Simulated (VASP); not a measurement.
**TePt: single point with PBE0**

TePt:

```
Te Pt
1.0
     0.00000    2.87303    2.87303
     2.87303    0.00000    2.87303
     2.87303    2.87303    0.00000
Te Pt
1 1
Direct
  0.75000 0.75000 0.75000
  0.00000 0.00000 0.00000
```

```
Program                            : VASP 6.6.1
Task                               : single point
Functional                         : PBE0
Potentials or basis                : VASP PAW PBE potentials, release 64 (Te, Pt)
Cutoff                             : 400 eV
k mesh                             : 4 × 4 × 4
Occupations                        : methfessel-paxton, width 0.1 eV
Spin                               : no spin polarisation
Dipole correction                  : no
Grid for exact exchange (PRECFOCK) : Normal
Further INCAR settings             : ALGO = Normal; EDIFF = 1e-06; NBANDS = 15
Share of exact exchange            : 0.25
```

```yaml
Pressure: 13.4 GPa
Band_gap_on_the_k_mesh: zero (bands 8 and 9 overlap by 6.34 eV)
```

Levels at points of the mesh, in eV from the Fermi level:
```tsv
k point	band 5	band 6	band 7	band 8	band 9	band 10
(0.00, 0.00, 0.00)	-4.14	-4.14	3.80	4.62	4.62	4.62
(0.50, 0.00, 0.00)	-3.98	-3.98	-3.53	1.89	1.89	4.70
(0.50, 0.50, 0.00)	-3.87	-3.84	-3.47	-1.72	-1.72	5.86
```

Wall time 12 min on 1 thread of Intel Xeon 8259CL, with other jobs on the host, peak memory 0.17 GiB.

Caveat: the k points lie up to 0.47 Å⁻¹ apart, too coarse for converged energies and pressures of a metal; the PAW data sets were made with another functional, which shifts forces and pressure a little; spin-orbit coupling is left out, which moves the levels of the heavy elements.
